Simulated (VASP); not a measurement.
# Ti4O in VASP: single point with PBEsol

Aim: the single point of Ti4O with PBEsol.

Program: VASP 6.6.1. These are calculated values, not measurements. Logs are shortened: lines on timing, memory, paths and dates and some standing lists are left out, and cuts for length are marked.

## Step 1: The cell of the first run

The cell holds a slab with vacuum, 5 atoms: a = 2.868 Å, b = 2.868 Å, c = 26.025 Å, α = 90.00°, β = 90.00°, γ = 120.00°.

## Step 2: Single point, PBEsol

File INCAR:

```
SYSTEM = Ti4O
PREC = Accurate
ENCUT = 1000
EDIFF = 1E-6
ISMEAR = 0
SIGMA = 0.1
LREAL = .False.
LASPH = .True.
NELM = 120
ALGO = Normal
ISIF = 2
LWAVE = .False.
LCHARG = .False.
LDIPOL = .True.
IDIPOL = 3
DIPOL = 0.5 0.5 0.497
GGA = PS
NBANDS = 35
GGA_COMPAT = .False.
NELMDL = -8
```

File KPOINTS:

```
Automatic mesh
0
Gamma
  12 12 1
  0 0 0
```

File POSCAR:

```
Ti4O
1.0
    2.8679135956      0.0000000000      0.0000000000
   -1.4339567978      2.4836860297      0.0000000000
    0.0000000000      0.0000000000     26.0249249357
Ti O
4 1
Direct
    0.6666666667      0.3333333333      0.3266099719
    0.3333333333      0.6666666667      0.4165868556
    0.0000000000      0.0000000000      0.5057288986
    0.6666666667      0.3333333333      0.6003799191
    0.3333333333      0.6666666667      0.6348564679
```

Potentials or basis: VASP PAW PBE potentials, release 64 (Ti_sv, O_h).

On the command line:

```bash
> cat potpaw_PBE.64/Ti_sv/POTCAR potpaw_PBE.64/O_h/POTCAR > POTCAR
> mpirun -np 1 vasp_std > vasp.out
```

OUTCAR:

```text
SYSTEM = Ti4O
   PREC = Accurate
   ENCUT = 1000
   EDIFF = 1E-6
   ISMEAR = 0
   LREAL = .False.
   LASPH = .True.
   NELM = 120
   ISIF = 2
   GGA = PS
   NELMDL = -8

 ion  position               nearest neighbor table
   1  0.667  0.333  0.327-   2 2.87   2 2.87   2 2.87
   2  0.333  0.667  0.417-   3 2.85   3 2.85   3 2.85   1 2.87   1 2.87   1 2.87
   3  0.000  0.000  0.506-   2 2.85   2 2.85   2 2.85
   4  0.667  0.333  0.600-   5 1.88   5 1.88   5 1.88
   5  0.333  0.667  0.635-   4 1.88   4 1.88   4 1.88

  LATTYP: Found a hexagonal cell.
 ALAT       =     2.8679135956
 C/A-ratio  =     9.0745149978

  Lattice vectors:

 A1 = (   2.8679135956,   0.0000000000,   0.0000000000)
 A2 = (  -1.4339567978,   2.4836860297,   0.0000000000)
 A3 = (   0.0000000000,   0.0000000000,  26.0249249357)

Analysis of symmetry for initial positions (statically):
=====================================================================
 Subroutine PRICEL returns:
 Original cell was already a primitive cell.

 Routine SETGRP: Setting up the symmetry group for a
 hexagonal supercell.

 Subroutine GETGRP returns: Found  6 space group operations
 (whereof  6 operations were pure point group operations)
 out of a pool of 24 trial point group operations.

The static configuration has the point symmetry C_3v.

Analysis of symmetry for dynamics (positions and initial velocities):
=====================================================================
 Subroutine PRICEL returns:
 Original cell was already a primitive cell.

 Routine SETGRP: Setting up the symmetry group for a
 hexagonal supercell.

 Subroutine GETGRP returns: Found  6 space group operations
 (whereof  6 operations were pure point group operations)
 out of a pool of 24 trial point group operations.

The dynamic configuration has the point symmetry C_3v.

 Subroutine INISYM returns: Found  6 space group operations
 (whereof  6 operations are pure point group operations),
 and found     1 'primitive' translations

----------------------------------------------------------------------------------------

                                     Primitive cell

  volume of cell :     185.3755

[... 92 lines left out ...]
   IBRION =     -1    ionic relax: 0-MD 1-quasi-New 2-CG
   NFREE  =      0    steps in history (QN), initial steepest desc. (CG)
   ISIF   =      2    stress and relaxation
   ISYM   =      2    0-nonsym 1-usesym 2-fastsym
   POTIM  = 0.5000    time-step for ionic-motion
   TEBEG  =    0.0;   TEEND  =   0.0 temperature during run
   PSTRESS=    0.0 pullay stress
   NELECT =      54.0000    total number of electrons
   NUPDOWN=      -1.0000    fix difference up-down
   EMIN   =  10.00;   EMAX   =-10.00  energy-range for DOS
   EFERMI =   0.00;   METHOD = LEGACY
   ISMEAR =     0;   SIGMA  =   0.10  broadening in eV -4-tet -1-fermi 0-gaus
   EFERMI_NEDOS =   21; number of points for ismear=-14 and -15
   IALGO  =     38    algorithm
   IMIX   =      4    mixing-type and parameters
     AMIX     =   0.40;   BMIX     =  1.00
     AMIX_MAG =   1.60;   BMIX_MAG =  1.00
  volume/ion in A,a.u.               =      37.08       250.20
  Fermi-wavevector in a.u.,A,eV,Ry     =   1.085231  2.050788 16.023926  1.177725
  Thomas-Fermi vector in A             =   2.221339
   LORBIT       =      0    0 simple, 1 ext, 2 COOP (PROOUT), +10 PAW based schemes
   GGA     = PS    functional components
   LHFCALC =     F    Hartree Fock is set to
   AEXX    =    0.0000 exact exchange contribution
   IVDW    =     0    specifies the selected vdW correction
   LEPSILON=     F    determine dielectric tensor
   LRPA    =     F    only Hartree local field effects (RPA)
 non-spin polarized calculation
 Gauss-broadening in eV      SIGMA  =   0.10
  energy-cutoff  :     1000.00
  volume of cell :      185.38
 maximum number of plane-waves:     13401
 NGX is ok and might be reduce to    30

 dipolmoment           0.000000      0.000000     -0.008451 electrons x Angstroem

 number of electron      54.0000004 magnetization

 dipolmoment           0.000000      0.000000      0.022107 electrons x Angstroem

 Free energy of the ion-electron system (eV)
  ---------------------------------------------------
  ext. energy  EPLUGINS =         0.00000000
  ---------------------------------------------------
  free energy    TOTEN  =       -41.91208897 eV

  energy without entropy =      -41.87942160  energy(sigma->0) =      -41.89575529

 E-fermi :   0.3545     XC(G=0):  -5.2831

 val. band max:        0.3533754393   @ k =   0.4167   0.0000   0.0000
 cond. band min:       0.3568472036   @ k =   0.2500   0.0833   0.0000
 fundamental gap:      0.0034717643
 Fermi energy:         0.3545083000

 k-point     1 :       0.0000    0.0000    0.0000
  band No.  band energies     occupation
      1     -56.7122      2.00000
      2     -56.2412      2.00000
      3     -56.0004      2.00000
      4     -55.8622      2.00000
      5     -33.1481      2.00000
      6     -32.7845      2.00000
[... 711 lines left out ...]
     34       2.4130      0.00000
     35       2.7338      0.00000

------------------------ aborting loop because EDIFF is reached ----------------------------------------

 vacuum level on the upper side and lower side of the slab       (xc-potential included)         0.147        -0.287

  FORCE on cell =-STRESS in cart. coord.  units (eV):
  Direction    XX          YY          ZZ          XY          YZ          ZX
  --------------------------------------------------------------------------------------
  -------------------------------------------------------------------------------------
  Total        2.6645829      2.6645829     -1.1239010     -0.0000000      0.0000000     -0.0000000
  in kB       23.0296628     23.0296628     -9.7137384     -0.0000000      0.0000000     -0.0000000
  external PRESSURE =      12.1151957 kB  Pullay stress =       0.0000000 kB

 VOLUME and BASIS-vectors are now :
 -----------------------------------------------------------------------------
  energy-cutoff  :     1000.00
  volume of cell :      185.38
      direct lattice vectors                 reciprocal lattice vectors
     2.867913596  0.000000000  0.000000000     0.348685540  0.201313690  0.000000000
    -1.433956798  2.483686030  0.000000000     0.000000000  0.402627380  0.000000000
     0.000000000  0.000000000 26.024924936     0.000000000  0.000000000  0.038424703

 POSITION                                       TOTAL-FORCE (eV/Angst)
 -----------------------------------------------------------------------------------
      1.43396      0.82790      8.50000        -0.000000      0.000000      0.489333
     -0.00000      1.65579     10.84164         0.000000     -0.000000     -0.477076
      0.00000      0.00000     13.16156         0.000000     -0.000000     -0.006307
      1.43396      0.82790     15.62484         0.000000      0.000000     -0.082299
     -0.00000      1.65579     16.52209        -0.000000     -0.000000      0.076349
 -----------------------------------------------------------------------------------
    total drift:                                0.000000     -0.000000     -0.000211

  FREE ENERGIE OF THE ION-ELECTRON SYSTEM (eV)
  ---------------------------------------------------
  free  energy   TOTEN  =       -41.9120889745 eV

  energy  without entropy=      -41.8794216017  energy(sigma->0) =      -41.89575529

 vacuum level on the upper side and lower side of the slab         5.524         5.044
```

OSZICAR:

```text
N       E                     dE             d eps       ncg     rms          rms(c)
DAV:   1     0.887043077293E+03    0.88704E+03   -0.38565E+04  1418   0.245E+03
DAV:   2     0.915646507245E+02   -0.79548E+03   -0.78244E+03  1382   0.637E+02
DAV:   3    -0.280437550234E+02   -0.11961E+03   -0.11604E+03  2311   0.191E+02
[... 27 lines left out ...]
DAV:  31    -0.419120701903E+02   -0.15576E-04   -0.23087E-06  1177   0.840E-03    0.437E-03
DAV:  32    -0.419120806701E+02   -0.10480E-04   -0.12127E-06   932   0.476E-03    0.299E-03
DAV:  33    -0.419120845346E+02   -0.38645E-05   -0.42914E-07   918   0.255E-03    0.220E-03
DAV:  34    -0.419120879961E+02   -0.34615E-05   -0.56157E-07   931   0.355E-03    0.938E-04
DAV:  35    -0.419120889745E+02   -0.97843E-06   -0.18125E-07   857   0.185E-03
   1 F= -.41912089E+02 E0= -.41895755E+02  d E =-.326674E-01
```

stdout:

```text
POSCAR found type information on POSCAR TiO
 POSCAR found :  2 types and       5 ions
 scaLAPACK will be used
 -----------------------------------------------------------------------------
|                                                                             |
|                                                                             |
|     You enforced a specific xc type in the INCAR file but a different       |
|     I HOPE YOU KNOW WHAT YOU ARE DOING!                                     |
|                                                                             |
 -----------------------------------------------------------------------------

 LDA part: xc-table for (Slater+PW92), standard interpolation
 POSCAR, INCAR and KPOINTS ok, starting setup
 FFT: planning ... GRIDC
 FFT: planning ... GRID_SOFT
 FFT: planning ... GRID
 WAVECAR not read
 entering main loop
```

Run time: 10 min. Hardware: 1 thread of Intel Xeon 6975P-C (Granite Rapids), shared host; peak memory 0.67 GiB.

What came out:

```
Free energy            : -41.9121 eV
Largest force          : 0.489 eV/Å
Band gap on the k mesh : zero (bands 27 and 28 overlap by 0.96 eV)
```

Forces in eV/Å, atoms in the order of the input:
```
Ti   0.000  0.000  0.489
Ti   0.000  0.000 -0.477
Ti   0.000  0.000 -0.006
Ti   0.000  0.000 -0.082
O    0.000  0.000  0.076
```

Caveat: the PAW data sets were made with another functional, which shifts forces and pressure a little.
